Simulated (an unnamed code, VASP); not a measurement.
**One calculation of Pt, two programs**

File POSCAR:

```
Pt
1.0
    0.0000000000      1.9609000000      1.9609000000
    1.9609000000      0.0000000000      1.9609000000
    1.9609000000      1.9609000000      0.0000000000
Pt
1
Direct
    0.0000000000      0.0000000000      0.0000000000
```

INCAR.step1

```
  ALGO = Normal
  EDIFF = 1E-5
  ENCUT = 520
  GGA = PE
  ISIF = 2
  ISMEAR = -1
  LASPH = T
  LCHARG = F
  LREAL = F
  LWAVE = T
  NBANDS = 11
  NELM = 100
  PREC = Accurate
  SIGMA = 0.05
```

File INCAR.step2:

```
  AEXX = 0.25
  ALGO = Normal
  EDIFF = 1E-6
  ENCUT = 520
  ISIF = 2
  ISMEAR = -1
  ISTART = 1
  LASPH = T
  LCHARG = F
  LHFCALC = T
  LMIXTAU = T
  LREAL = F
  LWAVE = F
  METAGGA = R2SCAN
  NBANDS = 11
  NELM = 100
  PREC = Accurate
  PRECFOCK = Normal
  SIGMA = 0.05
```

KPOINTS

```
k-points
0
Gamma
  6 6 6
```

File input.yaml:

```yaml
crystal:
  lattice:
    - [0.0, 1.9609, 1.9609]
    - [1.9609, 0.0, 1.9609]
    - [1.9609, 1.9609, 0.0]
  atoms:
    - { symbol: Pt, position: [0.0, 0.0, 0.0] }
hamiltonian:
  xc: r2scan0
  pseudopotentials: { kind: paw }
kpoints:
  mp_grid: { grid: [6, 6, 6] }
scf:
  occupations: { method: fermi_dirac, width: 0.05 }
output:
  forces: true
  stress: true
  eigenvalues: true
```

Alike in both runs: task single point; functional r2SCAN0; k mesh 6 × 6 × 6; occupations fermi-dirac, width 0.05 eV; no spin polarisation.

|  | VASP | unnamed code |
| --- | --- | --- |
| version | VASP 6.6.1 | unnamed code |
| potentials or method | VASP PAW PBE potentials, release 64 (Pt) | unnamed-code PAW |
| plane-wave cutoff (eV) | 520 | 500 |
| valence electrons in the cell | 10 | 18 |

The unnamed code gave:

- gap on the k mesh at the Fermi level (eV): none
- pressure (GPa): -6.0

**Question.** Estimate VASP's values.

**Answer.** gap on the k mesh at the Fermi level (eV): none; pressure (GPa): -5.3.

VASP's potentials were made for PBE, not for r2SCAN0. A gap of «none» marks a metal or a gap that the smearing closes. The functional is the same, so the differences come from potentials, cutoffs and numerics. VASP's potentials hold 10 valence electrons a cell and the unnamed code's 18, so a difference there can come from the potentials and not from the codes.

The k mesh is coarse, so the values compare programs but aren't converged. Spin-orbit coupling is off throughout.

Cost of the runs:

- unnamed code: 13 s of wall time on 2 threads of an Arm Neoverse V1, started by `dft run input.yaml --threads 2 --pin off --max-ram 5632MiB --backend cpu --events-out ev --progress --plain --runs-dir out`.

Each run was timed once on a host shared with other jobs, which can slow it. A run may also have computed things that aren't shown. The unnamed code was a development build.
